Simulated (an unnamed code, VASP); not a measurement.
**ZrAl3B3N: VASP beside the unnamed code**

```xyz
8
Lattice="4.7485 0.0000 0.0000 -2.3743 4.1124 0.0000 0.0000 0.0000 5.7383" Properties=species:S:1:pos:R:3 pbc="T T T"
Zr    0.0000    0.0000    0.0000
Al    2.3743    1.3708    4.2149
Al    2.3743    1.3708    1.5233
Al    0.0000    0.0000    2.8691
B     1.5717    1.8342    0.0000
B     2.3743    0.4440    0.0000
B     3.1768    1.8342    0.0000
N     0.0000    2.7416    0.0000
```

Alike in both runs: task relaxation of cell and atoms; functional PBE; k mesh 3 × 3 × 2; occupations gaussian, width 0.15 eV; no spin polarisation.

|  | VASP | unnamed code |
| --- | --- | --- |
| version | VASP 6.6.1 | unnamed code |
| potentials or method | VASP PAW PBE potentials, release 64 (Zr_sv, Al, B, N) | scalar-relativistic, plane waves, PAW |
| plane-wave cutoff (eV) | 600 | 420 |
| valence electrons in the cell | 35 | 35 |

|  | VASP | unnamed code | unnamed code less VASP |
| --- | --- | --- | --- |
| gap on the k mesh at the Fermi level, each at its own relaxed structure (eV) | none | none | - |
| relaxed volume (Å³/atom) | 14.89 | 14.88 | -0.017 |
| relaxed length of the cell vector where the two differ most in proportion (Å) | 6.683 | 6.674 | -0.0089 |

A gap of «none» marks a metal or a gap that the smearing closes.

The k mesh is coarse, so the values compare programs but aren't converged.

Cost of the runs:

|  | VASP | unnamed code |
| --- | --- | --- |
| wall time | not given | 47 s |
| run on | 1 core | 1 thread |
| processor | Intel Xeon 6975P-C (Granite Rapids) | Intel Xeon at 2.5 GHz (Skylake/Cascade Lake) |
| launch command | `mpirun -np 1 vasp_std > vasp.out` | `dft run input.yaml --threads 1 --pin off --max-ram 2560MiB --backend cpu --events-out ev --progress --plain --runs-dir out` |

Each run was timed once on a host shared with other jobs, which can slow it. The unnamed code's time covers its whole relaxation, of 10 steps. The unnamed code was a development build.
